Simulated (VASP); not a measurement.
# Nb (Fm-3m) in VASP: settings compared, part 2 of 3

VASP 6.6.1. Earlier steps stand in the parts before.

### 3 Elastic constants, LDA

INCAR

```
ALGO     = Normal         # electronic algorithm
EDIFF    = 1E-8           # SCF threshold, eV
ENCUT    = 600            # plane-wave cutoff, eV
IBRION   = 6              # ionic algorithm
ISIF     = 3              # what is computed and relaxed
ISMEAR   = -1             # smearing method
LASPH    = True           # aspherical terms in the spheres
LCHARG   = False          # write CHGCAR
LREAL    = False          # projectors in reciprocal space
LWAVE    = False          # write WAVECAR
NBANDS   = 12             # bands
NELM     = 60             # most SCF steps
NFREE    = 2            
NSW      = 1              # ionic steps
POTIM    = 0.015          # step
PREC     = Accurate       # precision mode
SIGMA    = 0.05           # smearing width, eV
```

KPOINTS

```
k-points
0
Gamma
  8 8 8
```

POSCAR

```
Nb
1.0
    0.0000000000      2.1150000000      2.1150000000
    2.1150000000      0.0000000000      2.1150000000
    2.1150000000      2.1150000000      0.0000000000
Nb
1
Direct
    0.0000000000      0.0000000000      0.0000000000
```

Potentials or basis: VASP PAW LDA potentials, release 64 (Nb_sv).

Command:

```bash
$ cat potpaw_LDA.64/Nb_sv/POTCAR > POTCAR
$ mpirun -np 1 vasp_std > vasp.out
```

OUTCAR:

```text
EDIFF = 1E-8
   ENCUT = 600
   IBRION = 6
   ISIF = 3
   ISMEAR = -1
   LASPH = True
   LREAL = False
   NELM = 60
   NFREE = 2
   NSW = 1
   POTIM = 0.015
   PREC = Accurate

 ion  position               nearest neighbor table
   1  0.000  0.000  0.000-

  LATTYP: Found a face centered cubic cell.
 ALAT       =     4.2300000000

  Lattice vectors:

 A1 = (   0.0000000000,   2.1150000000,   2.1150000000)
 A2 = (   2.1150000000,   0.0000000000,   2.1150000000)
 A3 = (   2.1150000000,   2.1150000000,   0.0000000000)

Analysis of symmetry for initial positions (statically):
=====================================================================
 Subroutine PRICEL returns:
 Original cell was already a primitive cell.

 Routine SETGRP: Setting up the symmetry group for a
 face centered cubic supercell.

 Subroutine GETGRP returns: Found 48 space group operations
 (whereof 48 operations were pure point group operations)
 out of a pool of 48 trial point group operations.

The static configuration has the point symmetry O_h .

Analysis of symmetry for dynamics (positions and initial velocities):
=====================================================================
 Subroutine PRICEL returns:
 Original cell was already a primitive cell.

 Routine SETGRP: Setting up the symmetry group for a
 face centered cubic supercell.

 Subroutine GETGRP returns: Found 48 space group operations
[... 709 lines left out ...]
  --------------------------------------------------------------------------------------
  -------------------------------------------------------------------------------------
  Total       -1.3001474     -1.3001474     -1.3001474      0.0000000     -0.0000000      0.0000000
  in kB     -110.0885247   -110.0885247   -110.0885247      0.0000000     -0.0000000      0.0000000
  external PRESSURE =    -110.0885247 kB  Pullay stress =       0.0000000 kB
[... 16 lines left out ...]
  FREE ENERGIE OF THE ION-ELECTRON SYSTEM (eV)
  ---------------------------------------------------
  free  energy   TOTEN  =       -10.8455654916 eV

  energy  without entropy=      -10.8328897709  energy(sigma->0) =      -10.83922763

 INTERNAL STRAIN TENSORS FROM STRAINED CELLS
 ============================================

 INTERNAL STRAIN TENSOR FOR ION    1 for displacements in x,y,z  (eV/Angst):
          X           Y           Z          XY          YZ          ZX
  --------------------------------------------------------------------------------
  x     0.00000     0.00000     0.00000     0.00000     0.00000     0.00000
  y     0.00000    -0.00000    -0.00000     0.00000    -0.00000     0.00000
  z     0.00000    -0.00000     0.00000     0.00000    -0.00000    -0.00000

 INTERNAL STRAIN TENSORS FROM DISPLACED ATOMS
 ============================================

 INTERNAL STRAIN TENSOR FOR ION    1 for displacements in x,y,z  (eV/Angst):
          X           Y           Z          XY          YZ          ZX
  --------------------------------------------------------------------------------
  x     0.00000     0.00000     0.00000     0.00000     0.00000     0.00000
  y     0.00000     0.00000     0.00000     0.00000     0.00000     0.00000
  z     0.00000     0.00000     0.00000     0.00000     0.00000     0.00000

 Eigenvectors and eigenvalues of the dynamical matrix
 ----------------------------------------------------

   1 f  =    0.000000 THz     0.000000 2PiTHz    0.000000 cm-1     0.000000 meV
             X         Y         Z           dx          dy          dz
      0.000000  0.000000  0.000000    -0.488444   -0.511295    0.707107

   2 f  =    0.000000 THz     0.000000 2PiTHz    0.000000 cm-1     0.000000 meV
             X         Y         Z           dx          dy          dz
      0.000000  0.000000  0.000000     0.488444    0.511295    0.707107

   3 f  =    0.000000 THz     0.000000 2PiTHz    0.000000 cm-1     0.000000 meV
             X         Y         Z           dx          dy          dz
      0.000000  0.000000  0.000000     0.723080   -0.690764    0.000000

--------------------------------------------------------------------------------------------------------

 ELASTIC MODULI CONTR FROM IONIC RELAXATION (kBar)
 Direction    XX          YY          ZZ          XY          YZ          ZX
 --------------------------------------------------------------------------------
 XX           0.0000      0.0000      0.0000      0.0000      0.0000      0.0000
 YY           0.0000      0.0000      0.0000      0.0000      0.0000      0.0000
 ZZ           0.0000      0.0000      0.0000      0.0000      0.0000      0.0000
 XY           0.0000      0.0000      0.0000      0.0000      0.0000      0.0000
 YZ           0.0000      0.0000      0.0000      0.0000      0.0000      0.0000
 ZX           0.0000      0.0000      0.0000      0.0000      0.0000      0.0000
 --------------------------------------------------------------------------------

 TOTAL ELASTIC MODULI (kBar)
 Direction    XX          YY          ZZ          XY          YZ          ZX
 --------------------------------------------------------------------------------
 XX        -255.9079   2402.9540   2402.9540      0.0000     -0.0000     -0.0000
 YY        2402.9540   -255.9079   2402.9540      0.0000      0.0000      0.0000
 ZZ        2402.9540   2402.9540   -255.9079      0.0000      0.0000     -0.0000
 XY           0.0000      0.0000      0.0000   -658.9578      0.0000     -0.0000
 YZ          -0.0000      0.0000      0.0000      0.0000   -658.9578      0.0000
 ZX          -0.0000      0.0000     -0.0000     -0.0000      0.0000   -658.9578
 --------------------------------------------------------------------------------
```

OSZICAR:

```text
N       E                     dE             d eps       ncg     rms          rms(c)
DAV:   1     0.129253515435E+03    0.12925E+03   -0.77788E+03   704   0.121E+03
DAV:   2    -0.476268516937E+01   -0.13402E+03   -0.12956E+03   744   0.427E+02
DAV:   3    -0.109495172441E+02   -0.61868E+01   -0.57622E+01  1096   0.803E+01
DAV:   4    -0.113380054058E+02   -0.38849E+00   -0.38246E+00   972   0.173E+01
[... 177 lines left out ...]
DAV:   3    -0.108455983524E+02    0.18129E-03   -0.44868E-03  1128   0.742E-01    0.300E-02
DAV:   4    -0.108455663899E+02    0.31963E-04   -0.70162E-05   864   0.879E-02    0.493E-03
DAV:   5    -0.108455657002E+02    0.68962E-06   -0.64334E-06  1016   0.300E-02    0.119E-03
DAV:   6    -0.108455654846E+02    0.21561E-06   -0.42553E-07  1076   0.985E-03    0.311E-04
DAV:   7    -0.108455654916E+02   -0.70117E-08   -0.28190E-08   860   0.179E-03
  15 F= -.10845565E+02 E0= -.10839228E+02  d E =-.126757E-01
```

stdout:

```text
POSCAR found type information on POSCAR Nb
 POSCAR found :  1 types and       1 ions
 scaLAPACK will be used
 LDA part: xc-table for (Slater(with rela. corr.)+CA(PZ))
 , standard interpolation
 POSCAR, INCAR and KPOINTS ok, starting setup
 FFT: planning ... GRIDC
 FFT: planning ... GRID_SOFT
 FFT: planning ... GRID
 WAVECAR not read
 entering main loop
 Found     1 degrees of freedom:
 Adding 6 more for cell shape distortion
 Finite differences POTIM= 0.01500 DOF=   7
 bond charge predicted
 Finite differences progress:
 bond charge predicted
 Finite differences progress:
 bond charge predicted
 Finite differences progress:
 bond charge predicted
 Finite differences progress:
 bond charge predicted
 Finite differences progress:
 bond charge predicted
 Finite differences progress:
 bond charge predicted
 Finite differences progress:
 bond charge predicted
 Finite differences progress:
 bond charge predicted
 Finite differences progress:
 bond charge predicted
 Finite differences progress:
 bond charge predicted
 Finite differences progress:
 bond charge predicted
 Finite differences progress:
 bond charge predicted
 Finite differences progress:
 bond charge predicted
 Finite differences progress:
```

Wall time 73 s (1 thread of Intel Xeon 6975P-C (Granite Rapids), shared host); peak memory 0.2 GiB.

What came out:

```
Elastic constants C11, C12, C44 : -37, 229, -66 GPa
Voigt bulk modulus              : 141 GPa
```

Elastic tensor in Voigt notation (GPa, in the Cartesian axes of the cell as first typed):
```
-37 229 229   0   0   0
229 -37 229   0   0   0
229 229 -37   0   0   0
  0   0   0 -66   0   0
  0   0   0   0 -66   0
  0   0   0   0   0 -66
```

Clamped-ion elastic tensor (GPa):
```
-37 229 229   0   0   0
229 -37 229   0   0   0
229 229 -37   0   0   0
  0   0   0 -66   0   0
  0   0   0   0 -66   0
  0   0   0   0   0 -66
```

Note on the elastic constants: the cell is under a tension of 11.0 GPa (a pressure of −11.0 GPa), the mean of the first three numbers on OUTCAR's first "in kB" line. That line isn't among those quoted here. By convention, VASP's IBRION = 6 tables give the curvature of the energy in logarithmic strain, while the moduli and stability follow from the slopes of stress against strain. In a stressed cell the two differ by the pressure in the nine constants of the upper-left block (C11, C12, …, C33). So 11.0 GPa was taken from those nine, and the others, such as C44, are unchanged. That makes C11 −37 GPa in place of −26, and the Voigt bulk modulus 141 GPa in place of 152. The table in the OUTCAR excerpt is as VASP printed it.

Caveat: the cell is under stress, which shifts elastic constants; the elastic tensor has a negative eigenvalue, so either the cell is unstable as it stands or the mesh is too thin.

### 4 Elastic constants, PBE

INCAR

```
SYSTEM = Nb
PREC = Accurate
ENCUT = 600
EDIFF = 1E-8
ISMEAR = -1
SIGMA = 0.05
LREAL = .False.
LASPH = .True.
NELM = 80
ALGO = Normal
ISIF = 3
LWAVE = .False.
LCHARG = .False.
GGA = PE
IBRION = 6
NFREE = 2
POTIM = 0.015
NSW = 1
```

KPOINTS

```
Automatic mesh
0
Gamma
  8 8 8
  0 0 0
```

POSCAR is that of step 3.

Potentials or basis: VASP PAW PBE potentials, release 64 (Nb_sv).

Command:

```bash
$ cat potpaw_PBE.64/Nb_sv/POTCAR > POTCAR
$ mpirun -np 1 vasp_std > vasp.out
```

OUTCAR:

```text
SYSTEM = Nb
   PREC = Accurate
   ENCUT = 600
   EDIFF = 1E-8
   ISMEAR = -1
   LREAL = .False.
   LASPH = .True.
   NELM = 80
   ISIF = 3
   GGA = PE
   IBRION = 6
   NFREE = 2
   POTIM = 0.015
   NSW = 1

 ion  position               nearest neighbor table
   1  0.000  0.000  0.000-

  LATTYP: Found a face centered cubic cell.
 ALAT       =     4.2300000000
[... 743 lines left out ...]
      0.000000  0.000000  0.000000     1.000000    0.000000    0.000000

   2 f/i=    0.000000 THz     0.000000 2PiTHz    0.000000 cm-1     0.000000 meV
             X         Y         Z           dx          dy          dz
      0.000000  0.000000  0.000000     0.000000    1.000000    0.000000

   3 f/i=    0.000000 THz     0.000000 2PiTHz    0.000000 cm-1     0.000000 meV
             X         Y         Z           dx          dy          dz
      0.000000  0.000000  0.000000     0.000000    0.000000    1.000000

--------------------------------------------------------------------------------------------------------

 ELASTIC MODULI CONTR FROM IONIC RELAXATION (kBar)
 Direction    XX          YY          ZZ          XY          YZ          ZX
 --------------------------------------------------------------------------------
 XX           0.0000      0.0000      0.0000      0.0000      0.0000      0.0000
 YY           0.0000      0.0000      0.0000      0.0000      0.0000      0.0000
 ZZ           0.0000      0.0000      0.0000      0.0000      0.0000      0.0000
 XY           0.0000      0.0000      0.0000      0.0000      0.0000      0.0000
 YZ           0.0000      0.0000      0.0000      0.0000      0.0000      0.0000
 ZX           0.0000      0.0000      0.0000      0.0000      0.0000      0.0000
 --------------------------------------------------------------------------------

 TOTAL ELASTIC MODULI (kBar)
 Direction    XX          YY          ZZ          XY          YZ          ZX
 --------------------------------------------------------------------------------
 XX        -162.7725   2445.0437   2445.0437     -0.0000      0.0000      0.0000
 YY        2445.0437   -162.7725   2445.0437     -0.0000     -0.0000      0.0000
 ZZ        2445.0437   2445.0437   -162.7725      0.0000     -0.0000     -0.0000
 XY          -0.0000     -0.0000      0.0000   -504.8580      0.0000      0.0000
 YZ           0.0000     -0.0000     -0.0000      0.0000   -504.8580      0.0000
 ZX           0.0000      0.0000     -0.0000      0.0000      0.0000   -504.8580
 --------------------------------------------------------------------------------
```

Wall time 74 s (1 thread of Intel Xeon 6975P-C (Granite Rapids), shared host); peak memory 0.2 GiB.

What came out:

* Elastic constants C11, C12, C44: -18, 242, -50 GPa
* Voigt bulk modulus: 156 GPa

Elastic tensor in Voigt notation (GPa, in the Cartesian axes of the cell as first typed):
```
-18 242 242   0   0   0
242 -18 242   0   0   0
242 242 -18   0   0   0
  0   0   0 -50   0   0
  0   0   0   0 -50   0
  0   0   0   0   0 -50
```

Clamped-ion elastic tensor (GPa):
```
-18 242 242   0   0   0
242 -18 242   0   0   0
242 242 -18   0   0   0
  0   0   0 -50   0   0
  0   0   0   0 -50   0
  0   0   0   0   0 -50
```

Note on the elastic constants: here the cell is under a tension of 2.1 GPa (a pressure of −2.1 GPa), so 2.1 GPa was taken from the nine constants of the upper-left block (C11, C12, …, C33). That makes C11 −18 GPa in place of −16, and the Voigt bulk modulus 156 GPa in place of 158. The table in the OUTCAR excerpt is as VASP printed it.

Caveat: the cell is under stress, which shifts elastic constants; the elastic tensor has a negative eigenvalue, so either the cell is unstable as it stands or the mesh is too thin.

(Continued in part 3 of 3.)
